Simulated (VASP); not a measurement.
# HfC (rocksalt type) (Fm-3m) in VASP: a series of runs

The runs below take HfC (rocksalt type) through single point, with PBE.

Everything below comes from runs of VASP 6.6.1. Logs are shortened: lines on timing, memory, paths and dates and some standing lists are left out, and cuts for length are marked.

## Step 1: The cell of the first run

It takes space group Fm-3m (No. 225, cubic). The conventional cell has a = 4.318 Å, b = 4.318 Å, c = 4.318 Å, α = 90.00°, β = 90.00°, γ = 90.00°. Within 2.9 Å of Hf (site symmetry m-3m) lie 6 C at 2.16 Å. Within 2.9 Å of C (site symmetry m-3m) lie 6 Hf at 2.16 Å.

## Step 2: Single point, PBE (10.06 Å³/atom)

Contents of INCAR:

```
SYSTEM = HfC
  PREC = Accurate
  ENCUT = 600
  EDIFF = 1E-6
  ISMEAR = -1
  SIGMA = 0.1
  LREAL = .FALSE.
  LASPH = .TRUE.
  NELM = 120
  ALGO = Normal
  ISIF = 2
  LWAVE = .FALSE.
  LCHARG = .FALSE.
  GGA = PE
  NBANDS = 14
  GGA_COMPAT = .FALSE.
```

Contents of KPOINTS:

```
regular mesh
0
G
  17 17 17
  0 0 0
```

Contents of POSCAR:

```
HfC
1.0
    0.0000000000      2.1588823410      2.1588823410
    2.1588823410      0.0000000000      2.1588823410
    2.1588823410      2.1588823410      0.0000000000
Hf C
1 1
Direct
    0.0000000000      0.0000000000      0.0000000000
    0.5000000000      0.5000000000      0.5000000000
```

Potentials or basis: VASP PAW PBE potentials, release 64 (Hf_pv, C).

Started as:

```console
$ cat potpaw_PBE.64/Hf_pv/POTCAR potpaw_PBE.64/C/POTCAR > POTCAR
$ mpirun -np 1 vasp_std > vasp.out
```

OUTCAR:

```text
SYSTEM = HfC
   PREC = Accurate
   ENCUT = 600
   EDIFF = 1E-6
   ISMEAR = -1
   LREAL = .FALSE.
   LASPH = .TRUE.
   NELM = 120
   ISIF = 2
   GGA = PE

 ion  position               nearest neighbor table
   1  0.000  0.000  0.000-   2 2.16   2 2.16   2 2.16   2 2.16   2 2.16   2 2.16
   2  0.500  0.500  0.500-   1 2.16   1 2.16   1 2.16   1 2.16   1 2.16   1 2.16

  LATTYP: Found a face centered cubic cell.
 ALAT       =     4.3177646820

  Lattice vectors:

 A1 = (   0.0000000000,   2.1588823410,   2.1588823410)
 A2 = (   2.1588823410,   0.0000000000,   2.1588823410)
 A3 = (   2.1588823410,   2.1588823410,   0.0000000000)

Analysis of symmetry for initial positions (statically):
=====================================================================
 Subroutine PRICEL returns:
 Original cell was already a primitive cell.

 Routine SETGRP: Setting up the symmetry group for a
 face centered cubic supercell.

 Subroutine GETGRP returns: Found 48 space group operations
 (whereof 48 operations were pure point group operations)
 out of a pool of 48 trial point group operations.

The static configuration has the point symmetry O_h .

Analysis of symmetry for dynamics (positions and initial velocities):
=====================================================================
 Subroutine PRICEL returns:
 Original cell was already a primitive cell.

 Routine SETGRP: Setting up the symmetry group for a
 face centered cubic supercell.

 Subroutine GETGRP returns: Found 48 space group operations
 (whereof 48 operations were pure point group operations)
 out of a pool of 48 trial point group operations.

The dynamic configuration has the point symmetry O_h .

 Subroutine INISYM returns: Found 48 space group operations
 (whereof 48 operations are pure point group operations),
 and found     1 'primitive' translations

----------------------------------------------------------------------------------------

                                     Primitive cell

  volume of cell :      20.1241

  direct lattice vectors                    reciprocal lattice vectors
     0.000000000  2.158882341  2.158882341    -0.231601320  0.231601320  0.231601320
     2.158882341  0.000000000  2.158882341     0.231601320 -0.231601320  0.231601320
     2.158882341  2.158882341  0.000000000     0.231601320  0.231601320 -0.231601320

  length of vectors
     3.053120686  3.053120686  3.053120686     0.401145253  0.401145253  0.401145253

  position of ions in fractional coordinates (direct lattice)
     0.000000000  0.000000000  0.000000000
     0.500000000  0.500000000  0.500000000

  ion indices of the primitive-cell ions
   primitive index   ion index
                 1           1
                 2           2

----------------------------------------------------------------------------------------

 KPOINTS: regular mesh

Automatic generation of k-mesh.
 Grid dimensions read from file:
 generate k-points for:   17   17   17

 Generating k-lattice:

  Cartesian coordinates                     Fractional coordinates (reciprocal lattice)
    -0.013623607  0.013623607  0.013623607     0.058823529  0.000000000  0.000000000
     0.013623607 -0.013623607  0.013623607     0.000000000  0.058823529  0.000000000
     0.013623607  0.013623607 -0.013623607     0.000000000  0.000000000  0.058823529

  Length of vectors
     0.023596780  0.023596780  0.023596780

  Shift w.r.t. Gamma in fractional coordinates (k-lattice)
     0.000000000  0.000000000  0.000000000

 Subroutine IBZKPT returns following result:
 ===========================================

 Found    165 irreducible k-points:

 Following reciprocal coordinates:
            Coordinates               Weight
  0.000000  0.000000  0.000000      1.000000
  0.058824  0.000000  0.000000      8.000000
  0.117647  0.000000  0.000000      8.000000
  0.176471  0.000000  0.000000      8.000000
  0.235294  0.000000  0.000000      8.000000
  0.294118  0.000000  0.000000      8.000000
[... 16 lines left out ...]
 -0.176471  0.058824  0.000000     24.000000
 -0.117647  0.058824  0.000000     24.000000
 [... further k-points ...]
   k-points           NKPTS =    165   k-points in BZ     NKDIM =    165   number of bands    NBANDS=     14
   number of dos      NEDOS =    301   number of ions     NIONS =      2
   total plane-waves  NPLWV =  13824
   dimension x,y,z NGX =    24 NGY =   24 NGZ =   24
   dimension x,y,z NGXF=    48 NGYF=   48 NGZF=   48
   ions per type =               1   1
   NGX,Y,Z   is equivalent  to a cutoff of  13.07, 13.07, 13.07 a.u.
   NGXF,Y,Z  is equivalent  to a cutoff of  26.14, 26.14, 26.14 a.u.
 SYSTEM =  HfC
   PREC   = accura    normal or accurate (medium, high low for compatibility)
   ISTART =      0    job   : 0-new  1-cont  2-samecut
   ICHARG =      2    charge: 1-file 2-atom 10-const
   ISPIN  =      1    spin polarized calculation?
   LNONCOLLINEAR =      F non collinear calculations
   LSORBIT =      F    spin-orbit coupling
   LASPH  =      T    aspherical Exc in radial PAW
   ENCUT  =  600.0 eV  44.10 Ry    6.64 a.u.   6.10  6.10  6.10*2*pi/ulx,y,z
   NELM   =    120;   NELMIN=  2; NELMDL= -5     # of ELM steps
   EDIFF  = 0.1E-05   stopping-criterion for ELM
   LREAL  =      F    real-space projection
   EDIFFG = 0.1E-04   stopping-criterion for IOM
   NSW    =      0    number of steps for IOM
   IBRION =     -1    ionic relax: 0-MD 1-quasi-New 2-CG
   NFREE  =      0    steps in history (QN), initial steepest desc. (CG)
   ISIF   =      2    stress and relaxation
   ISYM   =      2    0-nonsym 1-usesym 2-fastsym
   POTIM  = 0.5000    time-step for ionic-motion
   TEBEG  =    0.0;   TEEND  =   0.0 temperature during run
   PSTRESS=    0.0 pullay stress
   NELECT =      14.0000    total number of electrons
   NUPDOWN=      -1.0000    fix difference up-down
   EMIN   =  10.00;   EMAX   =-10.00  energy-range for DOS
   EFERMI =   0.00;   METHOD = LEGACY
   ISMEAR =    -1;   SIGMA  =   0.10  broadening in eV -4-tet -1-fermi 0-gaus
   EFERMI_NEDOS =   21; number of points for ismear=-14 and -15
   IALGO  =     38    algorithm
   IMIX   =      4    mixing-type and parameters
     AMIX     =   0.40;   BMIX     =  1.00
     AMIX_MAG =   1.60;   BMIX_MAG =  1.00
  volume/ion in A,a.u.               =      10.06        67.90
  Fermi-wavevector in a.u.,A,eV,Ry     =   1.450592  2.741221 28.629603  2.104216
  Thomas-Fermi vector in A             =   2.568186
   LORBIT       =      0    0 simple, 1 ext, 2 COOP (PROOUT), +10 PAW based schemes
   GGA     = PE    functional components
   LHFCALC =     F    Hartree Fock is set to
   AEXX    =    0.0000 exact exchange contribution
   IVDW    =     0    specifies the selected vdW correction
   LEPSILON=     F    determine dielectric tensor
   LRPA    =     F    only Hartree local field effects (RPA)
 non-spin polarized calculation
  energy-cutoff  :      600.00
  volume of cell :       20.12
 maximum number of plane-waves:       688
   NGX = 13   NGY = 13   NGZ = 13

 number of electron      14.0000000 magnetization

 Free energy of the ion-electron system (eV)
  ---------------------------------------------------
  ext. energy  EPLUGINS =         0.00000000
  ---------------------------------------------------
  free energy    TOTEN  =       -19.99187619 eV

  energy without entropy =      -19.98329851  energy(sigma->0) =      -19.98758735

 E-fermi :   7.8245     XC(G=0): -13.4259

 val. band max:        7.7888467813   @ k =   0.0588   0.0588   0.0000
 cond. band min:       7.8295330198   @ k =  -0.4706   0.4706   0.0000
 fundamental gap:      0.0406862385
 Fermi energy:         7.8244958443

 k-point     1 :       0.0000    0.0000    0.0000
  band No.  band energies     occupation
      1     -20.6907      2.00000
      2     -20.6907      2.00000
      3     -20.6907      2.00000
      4      -5.6170      2.00000
      5       8.9204      0.00003
      6       8.9204      0.00003
      7       8.9204      0.00003
      8       9.1826      0.00000
      9       9.1826      0.00000
     10       9.1826      0.00000
     11      11.8806      0.00000
     12      11.8806      0.00000
     13      17.4846      0.00000
     14      19.4452      0.00000

 k-point     2 :       0.0588    0.0000    0.0000
  band No.  band energies     occupation
      1     -20.7493      2.00000
      2     -20.6954      2.00000
      3     -20.6954      2.00000
      4      -5.4893      2.00000
      5       8.0566      0.17873
      6       8.3102      0.01542
      7       8.3102      0.01542
      8       9.4582      0.00000
      9       9.4582      0.00000
     10       9.8287      0.00000
     11      12.4521      0.00000
     12      12.4521      0.00000
     13      17.6658      0.00000
     14      19.7727      0.00000

 k-point     3 :       0.1176    0.0000    0.0000
  band No.  band energies     occupation
      1     -20.9135      2.00000
      2     -20.7087      2.00000
      3     -20.7087      2.00000
      4      -5.1207      2.00000
      5       6.9437      1.99970
      6       7.3775      1.97737
      7       7.3775      1.97737
      8       9.8457      0.00000
      9       9.8457      0.00000
     10      10.3676      0.00000
     11      13.6997      0.00000
     12      13.6997      0.00000
     13      18.1518      0.00000
     14      20.6999      0.00000
[... 324 lines left out ...]
 k-point    23 :      -0.1765    0.0588    0.0000
  band No.  band energies     occupation
      1     -21.2536      2.00000
      2     -20.7924      2.00000
      3     -20.7162      2.00000
      4      -4.2367      2.00000
      5       5.2267      2.00000
      6       5.8996      2.00000
      7       6.3311      2.00000
      8      10.2476      0.00000
      9      10.8263      0.00000
     10      11.5556      0.00000
     11      14.8817      0.00000
     12      16.6266      0.00000
     13      19.1606      0.00000
     14      22.7675      0.00000

 k-point    24 :      -0.1176    0.0588    0.0000
  band No.  band energies     occupation
      1     -21.0092      2.00000
      2     -20.7601      2.00000
      3     -20.6997      2.00000
      4      -4.8504      2.00000
      5       6.3445      2.00000
      6       6.7394      1.99996
      7       7.0657      1.99899
      8       9.6927      0.00000
      9      10.5093      0.00000
     10      10.8628      0.00000
     11      13.5398      0.00000
     12      15.0559      0.00000
     13      18.5292      0.00000
     14      21.3608      0.00000

 [... further k-points ...]

------------------------ aborting loop because EDIFF is reached ----------------------------------------

  FORCE on cell =-STRESS in cart. coord.  units (eV):
  Direction    XX          YY          ZZ          XY          YZ          ZX
  --------------------------------------------------------------------------------------
  -------------------------------------------------------------------------------------
  Total       10.2879264     10.2879264     10.2879264     -0.0000000      0.0000000      0.0000000
  in kB      819.0709291    819.0709291    819.0709291     -0.0000000      0.0000000      0.0000000
  external PRESSURE =     819.0709291 kB  Pullay stress =       0.0000000 kB

 VOLUME and BASIS-vectors are now :
 -----------------------------------------------------------------------------
  energy-cutoff  :      600.00
  volume of cell :       20.12
      direct lattice vectors                 reciprocal lattice vectors
     0.000000000  2.158882341  2.158882341    -0.231601320  0.231601320  0.231601320
     2.158882341  0.000000000  2.158882341     0.231601320 -0.231601320  0.231601320
     2.158882341  2.158882341  0.000000000     0.231601320  0.231601320 -0.231601320

 POSITION                                       TOTAL-FORCE (eV/Angst)
 -----------------------------------------------------------------------------------
      0.00000      0.00000      0.00000         0.000000      0.000000      0.000000
      2.15888      2.15888      2.15888        -0.000000     -0.000000      0.000000
 -----------------------------------------------------------------------------------
    total drift:                                0.000000     -0.000000     -0.000000

  FREE ENERGIE OF THE ION-ELECTRON SYSTEM (eV)
  ---------------------------------------------------
  free  energy   TOTEN  =       -19.9918761883 eV

  energy  without entropy=      -19.9832985054  energy(sigma->0) =      -19.98758735
```

Run time: 51 s. Hardware: 1 thread of Intel Xeon 8481C, shared host; peak memory 0.19 GiB.

What came out:

```yaml
Free_energy: -19.9919 eV
Pressure: 81.9 GPa
Band_gap_on_the_k_mesh: zero (bands 7 and 8 overlap by 1.56 eV)
```

Caveat: the cell stands under pressure; spin-orbit coupling is left out, which moves the levels of the heavy elements.

## Step 3: Single point, PBE (8.05 Å³/atom)

This run uses another cell than the first one, of 8.05 Å³/atom.

Contents of INCAR:

```
ALGO = Normal ; EDIFF = 1E-6
ENCUT = 600 ; GGA = PE
GGA_COMPAT = F ; ISIF = 2
ISMEAR = -1 ; LASPH = T
LCHARG = F ; LREAL = F
LWAVE = F ; NBANDS = 14
NELM = 120 ; PREC = Accurate
SIGMA = 0.1
```

Contents of KPOINTS:

```
k-points
0
Gamma
  17 17 17
```

Contents of POSCAR:

```
HfC
1.0
    0.0000000000      2.0041288334      2.0041288334
    2.0041288334      0.0000000000      2.0041288334
    2.0041288334      2.0041288334      0.0000000000
Hf C
1 1
Direct
    0.0000000000      0.0000000000      0.0000000000
    0.5000000000      0.5000000000      0.5000000000
```

Potentials or basis: VASP PAW PBE potentials, release 64 (Hf_pv, C).

Started as:

```console
$ cat potpaw_PBE.64/Hf_pv/POTCAR potpaw_PBE.64/C/POTCAR > POTCAR
$ mpirun -np 1 vasp_std > vasp.out
```

OUTCAR:

```text
EDIFF = 1E-6
   ENCUT = 600
   GGA = PE
   ISIF = 2
   ISMEAR = -1
   LASPH = T
   LREAL = F
   NELM = 120
   PREC = Accurate

 ion  position               nearest neighbor table
   1  0.000  0.000  0.000-   2 2.00   2 2.00   2 2.00   2 2.00   2 2.00   2 2.00
   2  0.500  0.500  0.500-   1 2.00   1 2.00   1 2.00   1 2.00   1 2.00   1 2.00

  LATTYP: Found a face centered cubic cell.
 ALAT       =     4.0082576668

  Lattice vectors:

[... 591 lines left out ...]

 [... further k-points ...]

------------------------ aborting loop because EDIFF is reached ----------------------------------------

  FORCE on cell =-STRESS in cart. coord.  units (eV):
  Direction    XX          YY          ZZ          XY          YZ          ZX
  --------------------------------------------------------------------------------------
  -------------------------------------------------------------------------------------
  Total       25.6650490     25.6650490     25.6650490     -0.0000000     -0.0000000      0.0000000
  in kB     2554.1463355   2554.1463355   2554.1463355     -0.0000000     -0.0000000      0.0000000
  external PRESSURE =    2554.1463355 kB  Pullay stress =       0.0000000 kB

 VOLUME and BASIS-vectors are now :
 -----------------------------------------------------------------------------
  energy-cutoff  :      600.00
  volume of cell :       16.10
      direct lattice vectors                 reciprocal lattice vectors
     0.000000000  2.004128833  2.004128833    -0.249484959  0.249484959  0.249484959
     2.004128833  0.000000000  2.004128833     0.249484959 -0.249484959  0.249484959
     2.004128833  2.004128833  0.000000000     0.249484959  0.249484959 -0.249484959

 POSITION                                       TOTAL-FORCE (eV/Angst)
 -----------------------------------------------------------------------------------
      0.00000      0.00000      0.00000        -0.000000      0.000000      0.000000
      2.00413      2.00413      2.00413         0.000000     -0.000000     -0.000000
 -----------------------------------------------------------------------------------
    total drift:                                0.000000     -0.000000     -0.000000

  FREE ENERGIE OF THE ION-ELECTRON SYSTEM (eV)
  ---------------------------------------------------
  free  energy   TOTEN  =       -16.0811418346 eV

  energy  without entropy=      -16.0744272788  energy(sigma->0) =      -16.07778456
```

OSZICAR:

```text
N       E                     dE             d eps       ncg     rms          rms(c)
DAV:   1     0.368149796335E+02    0.36815E+02   -0.83712E+03  4634   0.114E+03
DAV:   2    -0.176923573754E+02   -0.54507E+02   -0.51262E+02  5708   0.236E+02
DAV:   3    -0.190200191407E+02   -0.13277E+01   -0.13220E+01  5508   0.270E+01
DAV:   4    -0.190225599396E+02   -0.25408E-02   -0.25406E-02  5550   0.147E+00
DAV:   5    -0.190225655669E+02   -0.56273E-05   -0.56272E-05  5520   0.626E-02    0.128E+02
DAV:   6    -0.160923238748E+02    0.29302E+01   -0.88877E+00  5400   0.184E+01    0.827E+01
DAV:   7    -0.160960707000E+02   -0.37468E-02   -0.62928E-01  5832   0.498E+00    0.167E+01
DAV:   8    -0.160811132110E+02    0.14957E-01   -0.43110E-02  5166   0.140E+00    0.590E-01
DAV:   9    -0.160811412991E+02   -0.28088E-04   -0.12647E-03  5262   0.317E-01    0.238E-01
DAV:  10    -0.160811417032E+02   -0.40401E-06   -0.14582E-05  5622   0.371E-02    0.706E-02
DAV:  11    -0.160811418346E+02   -0.13146E-06   -0.35067E-06  5310   0.124E-02
   1 F= -.16081142E+02 E0= -.16077785E+02  d E =-.671456E-02
```

stdout:

```text
POSCAR found type information on POSCAR HfC
 POSCAR found :  2 types and       2 ions
 scaLAPACK will be used
 LDA part: xc-table for (Slater+PW92), standard interpolation
 POSCAR, INCAR and KPOINTS ok, starting setup
 FFT: planning ... GRIDC
 FFT: planning ... GRID_SOFT
 FFT: planning ... GRID
 WAVECAR not read
 entering main loop
```

Wall time 29 s (1 thread of Intel Xeon 8481C, shared host); peak memory 0.18 GiB.

Results:

| Property | Result |
| --- | --- |
| Free energy | -16.0811 eV |
| Pressure | 255.4 GPa |
| Band gap on the k mesh | zero (bands 7 and 8 overlap by 1.58 eV) |

Caveat: the cell stands under pressure; spin-orbit coupling is left out, which moves the levels of the heavy elements.

The gap in the log of VASP goes by the Fermi energy; the results here count the filled bands.